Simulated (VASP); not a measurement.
# SiO2 (P3_221) in VASP: single point with LDA

Aim: the single point of SiO2 with LDA.

Everything below comes from runs of VASP 6.6.1. Logs are shortened: lines on timing, memory, paths and dates and some standing lists are left out, and cuts for length are marked.

## Step 1: The cell of the first run

The structure is trigonal, space group P3_221 (No. 154). The conventional cell has a = 5.018 Å, b = 5.018 Å, c = 5.510 Å, α = 90.00°, β = 90.00°, γ = 120.00°. Within 2.2 Å of Si (site symmetry 2) lie 4 O at 1.63 Å. Within 2.2 Å of Si (site symmetry 2) lie 4 O at 1.63 Å. Within 2.2 Å of O (site symmetry 1) lie 2 Si at 1.63 Å. O (site symmetry 1) has 2 Si at 1.63 Å within 2.2 Å. O (site symmetry 1) has 2 Si at 1.63 Å within 2.2 Å.

## Step 2: Single point, LDA

File INCAR:

```
SYSTEM = SiO2
ALGO     = Normal         ! electronic algorithm
EDIFF    = 1E-6           ! SCF threshold, eV
ENCUT    = 600            ! plane-wave cutoff, eV
GGA_COMPAT= .False.      
ISIF     = 2              ! what is computed and relaxed
ISMEAR   = -1             ! smearing method
ISYM     = 0            
LASPH    = .True.         ! aspherical terms in the spheres
LCHARG   = .False.        ! write CHGCAR
LREAL    = .False.        ! projectors in reciprocal space
LWAVE    = .False.        ! write WAVECAR
NBANDS   = 63             ! bands
NELM     = 120            ! most SCF steps
PREC     = Accurate       ! precision mode
SIGMA    = 0.01           ! smearing width, eV
```

File KPOINTS:

```
Automatic mesh
0
Gamma
  1 1 2
  0.25 0.25 0.25
```

File POSCAR:

```
SiO2
1.0
   -2.5092378800      4.3461275100      5.5095130900
    5.0184757700      0.0000000000      5.5095130900
    2.5092378850      4.3461275050      0.0000000000
Si O
6 12
Direct
    0.4048792500      0.9284540800      0.0715459200
    0.9048792500      0.4284540800      0.5715459200
    0.0000000000      0.0000000000      0.5235748300
    0.5000000000      0.5000000000      0.0235748300
    0.0951207500      0.5715459200      0.9048792500
    0.5951207500      0.0715459200      0.4048792500
    0.0622855700      0.4766923700      0.6816869900
    0.5622855700      0.9766923700      0.1816869900
    0.0641693600      0.8081419100      0.7774512850
    0.5641693600      0.3081419100      0.2774512850
    0.1820119800      0.0236326200      0.2323948250
    0.6820119800      0.5236326200      0.7323948250
    0.3179880200      0.4763673800      0.9380394250
    0.8179880200      0.9763673800      0.4380394250
    0.4358306400      0.6918580900      0.1497625550
    0.9358306400      0.1918580900      0.6497625550
    0.4377144300      0.0233076300      0.7206649300
    0.9377144300      0.5233076300      0.2206649300
```

Potentials or basis: VASP PAW LDA potentials, release 64 (Si, O).

Launch:

```sh
> cat potpaw_LDA.64/Si/POTCAR potpaw_LDA.64/O/POTCAR > POTCAR
> mpirun -np 1 vasp_std > vasp.out
```

OUTCAR:

```text
SYSTEM = SiO2
   EDIFF = 1E-6
   ENCUT = 600
   ISIF = 2
   ISMEAR = -1
   ISYM = 0
   LASPH = .True.
   LREAL = .False.
   NELM = 120
   PREC = Accurate

 ion  position               nearest neighbor table
   1  0.405  0.928  0.072-  17 1.63  11 1.63  15 1.63   8 1.63   3 3.12   4 3.12   6 3.12   6 3.12

   2  0.905  0.428  0.572-  18 1.63  12 1.63  16 1.63   7 1.63   4 3.12   3 3.12   5 3.12   5 3.12

   3  0.000  0.000  0.524-  16 1.63   9 1.63  11 1.63  14 1.63   1 3.12   2 3.12   5 3.12   6 3.12

   4  0.500  0.500  0.024-  15 1.63  10 1.63  12 1.63  13 1.63   2 3.12   1 3.12   6 3.12   5 3.12

   5  0.095  0.572  0.905-   7 1.63  13 1.63   9 1.63  18 1.63   3 3.12   4 3.12   2 3.12   2 3.12

   6  0.595  0.072  0.405-   8 1.63  14 1.63  10 1.63  17 1.63   4 3.12   3 3.12   1 3.12   1 3.12

   7  0.062  0.477  0.682-   5 1.63   2 1.63
   8  0.562  0.977  0.182-   6 1.63   1 1.63
   9  0.064  0.808  0.777-   3 1.63   5 1.63
  10  0.564  0.308  0.277-   4 1.63   6 1.63
  11  0.182  0.024  0.232-   1 1.63   3 1.63
  12  0.682  0.524  0.732-   2 1.63   4 1.63
  13  0.318  0.476  0.938-   5 1.63   4 1.63
  14  0.818  0.976  0.438-   6 1.63   3 1.63
  15  0.436  0.692  0.150-   4 1.63   1 1.63
  16  0.936  0.192  0.650-   3 1.63   2 1.63
  17  0.438  0.023  0.721-   1 1.63   6 1.63
  18  0.938  0.523  0.221-   2 1.63   5 1.63

IMPORTANT INFORMATION: All symmetrisations will be switched off!
NOSYMM: (Re-)initialisation of all symmetry stuff for point group C_1.

----------------------------------------------------------------------------------------

                                     Primitive cell

  volume of cell :     240.3353

  direct lattice vectors                    reciprocal lattice vectors
    -2.509237880  4.346127510  5.509513090    -0.099631845  0.057522473  0.090752121
     5.018475770  0.000000000  5.509513090     0.099631845 -0.057522473  0.090752121
     2.509237885  4.346127505  0.000000000     0.099631845  0.172567417 -0.090752121

  length of vectors
     7.452505187  7.452505186  5.018475770     0.146530839  0.146530839  0.218956538

  position of ions in fractional coordinates (direct lattice)
     0.404879250  0.928454080  0.071545920
     0.904879250  0.428454080  0.571545920
     0.000000000  0.000000000  0.523574830
     0.500000000  0.500000000  0.023574830
     0.095120750  0.571545920  0.904879250
     0.595120750  0.071545920  0.404879250
[... 10 lines left out ...]
     0.437714430  0.023307630  0.720664930
     0.937714430  0.523307630  0.220664930

  ion indices of the primitive-cell ions
   primitive index   ion index
                 1           1
                 2           2
                 3           3
                 4           4
                 5           5
                 6           6
[... 10 lines left out ...]
                17          17
                18          18

----------------------------------------------------------------------------------------

 KPOINTS: Automatic mesh

Automatic generation of k-mesh.
 Grid dimensions read from file:
 generate k-points for:    1    1    2

 Generating k-lattice:

  Cartesian coordinates                     Fractional coordinates (reciprocal lattice)
    -0.099631845  0.057522473  0.090752121     1.000000000  0.000000000  0.000000000
     0.099631845 -0.057522473  0.090752121     0.000000000  1.000000000  0.000000000
     0.049815923  0.086283709 -0.045376061     0.000000000  0.000000000  0.500000000

  Length of vectors
     0.146530839  0.146530839  0.109478269

  Shift w.r.t. Gamma in fractional coordinates (k-lattice)
     0.250000000  0.250000000  0.250000000

 -----------------------------------------------------------------------------
|                                                                             |
|           W    W    AA    RRRRR   N    N  II  N    N   GGGG   !!!           |
|           W    W   A  A   R    R  NN   N  II  NN   N  G    G  !!!           |
|           W    W  A    A  R    R  N N  N  II  N N  N  G       !!!           |
|           W WW W  AAAAAA  RRRRR   N  N N  II  N  N N  G  GGG   !            |
|           WW  WW  A    A  R   R   N   NN  II  N   NN  G    G                |
|           W    W  A    A  R    R  N    N  II  N    N   GGGG   !!!           |
|                                                                             |
|     Your reciprocal lattice and k-lattice belong to different lattice       |
|     classes:                                                                |
|                                                                             |
|        The reciprocal lattice is face-centered orthorhombic,                |
|        whereas your k-lattice is base-centered monoclinic.                  |
|                                                                             |
|     Results are often still useful ...                                      |
|                                                                             |
 -----------------------------------------------------------------------------

 WARNING: IBZKPT: internal override: KBLOWUP is changed to .FALSE.
      ... skipping the blow-up phase ...

 Subroutine IBZKPT returns following result:
 ===========================================

 Found      2 irreducible k-points:

 Following reciprocal coordinates:
            Coordinates               Weight
  0.250000  0.250000  0.125000      1.000000
  0.250000  0.250000 -0.375000      1.000000
   k-points           NKPTS =      2   k-points in BZ     NKDIM =      2   number of bands    NBANDS=     63
   number of dos      NEDOS =    301   number of ions     NIONS =     18
   total plane-waves  NPLWV = 144000
   dimension x,y,z NGX =    60 NGY =   60 NGZ =   40
   dimension x,y,z NGXF=   120 NGYF=  120 NGZF=   80
   ions per type =               6  12
   NGX,Y,Z   is equivalent  to a cutoff of  13.38, 13.38, 13.25 a.u.
   NGXF,Y,Z  is equivalent  to a cutoff of  26.77, 26.77, 26.50 a.u.
 SYSTEM =  SiO2
   PREC   = accura    normal or accurate (medium, high low for compatibility)
   ISTART =      0    job   : 0-new  1-cont  2-samecut
   ICHARG =      2    charge: 1-file 2-atom 10-const
   ISPIN  =      1    spin polarized calculation?
   LNONCOLLINEAR =      F non collinear calculations
   LSORBIT =      F    spin-orbit coupling
   LASPH  =      T    aspherical Exc in radial PAW
   ENCUT  =  600.0 eV  44.10 Ry    6.64 a.u.  14.88 14.88 10.02*2*pi/ulx,y,z
   NELM   =    120;   NELMIN=  2; NELMDL= -5     # of ELM steps
   EDIFF  = 0.1E-05   stopping-criterion for ELM
   LREAL  =      F    real-space projection
   EDIFFG = 0.1E-04   stopping-criterion for IOM
   NSW    =      0    number of steps for IOM
   IBRION =     -1    ionic relax: 0-MD 1-quasi-New 2-CG
   NFREE  =      0    steps in history (QN), initial steepest desc. (CG)
   ISIF   =      2    stress and relaxation
   ISYM   =      0    0-nonsym 1-usesym 2-fastsym
   POTIM  = 0.5000    time-step for ionic-motion
   TEBEG  =    0.0;   TEEND  =   0.0 temperature during run
   PSTRESS=    0.0 pullay stress
   NELECT =      96.0000    total number of electrons
   NUPDOWN=      -1.0000    fix difference up-down
   EMIN   =  10.00;   EMAX   =-10.00  energy-range for DOS
   EFERMI =   0.00;   METHOD = LEGACY
   ISMEAR =    -1;   SIGMA  =   0.01  broadening in eV -4-tet -1-fermi 0-gaus
   EFERMI_NEDOS =   21; number of points for ismear=-14 and -15
   IALGO  =     38    algorithm
   IMIX   =      4    mixing-type and parameters
     AMIX     =   0.40;   BMIX     =  1.00
     AMIX_MAG =   1.60;   BMIX_MAG =  1.00
  volume/ion in A,a.u.               =      13.35        90.10
  Fermi-wavevector in a.u.,A,eV,Ry     =   1.205663  2.278373 19.777758  1.453624
  Thomas-Fermi vector in A             =   2.341353
   LORBIT       =      0    0 simple, 1 ext, 2 COOP (PROOUT), +10 PAW based schemes
   GGA     = CA    functional components
   LHFCALC =     F    Hartree Fock is set to
   AEXX    =    0.0000 exact exchange contribution
   IVDW    =     0    specifies the selected vdW correction
   LEPSILON=     F    determine dielectric tensor
   LRPA    =     F    only Hartree local field effects (RPA)
 non-spin polarized calculation
  energy-cutoff  :      600.00
  volume of cell :      240.34
 maximum number of plane-waves:      8038
 NGX is ok and might be reduce to    60
   NGX = 29   NGY = 29   NGZ = 21

 number of electron      95.9999999 magnetization

 Free energy of the ion-electron system (eV)
  ---------------------------------------------------
  ext. energy  EPLUGINS =         0.00000000
  ---------------------------------------------------
  free energy    TOTEN  =      -155.66339340 eV

  energy without entropy =     -155.66339340  energy(sigma->0) =     -155.66339340

 E-fermi :   0.6285     XC(G=0):  -9.4965

 val. band max:        0.3737326321   @ k =   0.2500   0.2500  -0.3750
 cond. band min:       6.3325971735   @ k =   0.2500   0.2500   0.1250
 fundamental gap:      5.9588645414
 Fermi energy:         0.6285010938

 k-point     1 :       0.2500    0.2500    0.1250
  band No.  band energies     occupation
      1     -18.5155      2.00000
      2     -18.0915      2.00000
      3     -17.6595      2.00000
      4     -17.5376      2.00000
      5     -17.1818      2.00000
      6     -16.8007      2.00000
[... 52 lines left out ...]
     59      10.3099      0.00000
     60      10.5504      0.00000

 k-point     2 :       0.2500    0.2500   -0.3750
  band No.  band energies     occupation
      1     -18.1256      2.00000
      2     -17.9775      2.00000
      3     -17.8506      2.00000
      4     -17.8373      2.00000
      5     -17.1236      2.00000
      6     -16.9274      2.00000
[... 52 lines left out ...]
     59      10.3386      0.00000
     60      10.3870      0.00000
 [bands above 60 left out]

------------------------ aborting loop because EDIFF is reached ----------------------------------------

  FORCE on cell =-STRESS in cart. coord.  units (eV):
  Direction    XX          YY          ZZ          XY          YZ          ZX
  --------------------------------------------------------------------------------------
  -------------------------------------------------------------------------------------
  Total       -9.8019358     -9.7729024     -9.8539113      0.0006103     -0.0069628      0.0222138
  in kB      -65.3438810    -65.1503319    -65.6903720      0.0040682     -0.0464167      0.1480869
  external PRESSURE =     -65.3948617 kB  Pullay stress =       0.0000000 kB

 VOLUME and BASIS-vectors are now :
 -----------------------------------------------------------------------------
  energy-cutoff  :      600.00
  volume of cell :      240.34
      direct lattice vectors                 reciprocal lattice vectors
    -2.509237880  4.346127510  5.509513090    -0.099631845  0.057522473  0.090752121
     5.018475770  0.000000000  5.509513090     0.099631845 -0.057522473  0.090752121
     2.509237885  4.346127505  0.000000000     0.099631845  0.172567417 -0.090752121

 POSITION                                       TOTAL-FORCE (eV/Angst)
 -----------------------------------------------------------------------------------
      3.82301      2.07060      7.34602         0.018053     -0.028178      0.003508
      1.31377      6.41673      7.34602         0.018082     -0.028158      0.003414
      1.31377      2.27552      0.00000         0.015386      0.026539     -0.000885
      1.31377      2.27552      5.50951         0.015339      0.026526     -0.000791
      4.90017      4.34613      3.67301        -0.030579      0.001515     -0.002594
     -0.11831      4.34613      3.67301        -0.030659      0.001562     -0.002648
[... 10 lines left out ...]
      0.82696      5.03446      2.54001        -0.165006      0.225607      0.131980
      0.82696      5.03446      8.04952        -0.164813      0.225456      0.131823
 -----------------------------------------------------------------------------------
    total drift:                               -0.000640     -0.000544      0.000071

  FREE ENERGIE OF THE ION-ELECTRON SYSTEM (eV)
  ---------------------------------------------------
  free  energy   TOTEN  =      -155.6633933967 eV

  energy  without entropy=     -155.6633933967  energy(sigma->0) =     -155.66339340
```

It took 54 s on 1 thread of Intel Xeon 8481C, shared host; peak memory 0.28 GiB.

Results:

| Quantity | Value |
| --- | --- |
| Free energy | -155.6634 eV |
| Pressure | -6.5 GPa |
| Largest force | 0.309 eV/Å |
| Band gap on the k mesh | 5.96 eV |

Forces on the atoms (eV/Å):
```
Si   0.018 -0.028  0.004
Si   0.018 -0.028  0.003
Si   0.015  0.027 -0.001
Si   0.015  0.027 -0.001
Si  -0.031  0.002 -0.003
Si  -0.031  0.002 -0.003
O    0.276 -0.031 -0.130
O    0.276 -0.031 -0.130
O   -0.162 -0.225 -0.124
O   -0.162 -0.225 -0.124
O   -0.112  0.256 -0.127
O   -0.112  0.256 -0.127
O    0.273  0.030  0.128
O    0.274  0.030  0.128
O   -0.113 -0.255  0.122
O   -0.113 -0.255  0.121
O   -0.165  0.226  0.132
O   -0.165  0.225  0.132
```

Levels at points of the mesh, in eV from the valence-band top:
| k point | band 45 | band 46 | band 47 | band 48 | band 49 | band 50 | band 51 | band 52 |
| --- | --- | --- | --- | --- | --- | --- | --- | --- |
| (0.25, 0.25, 0.12) | -0.49 | -0.35 | -0.17 | -0.07 | 5.96 | 8.08 | 8.62 | 8.66 |

Caveat: the cell stands under tension; a shifted mesh leaves out Γ, where band edges can lie.
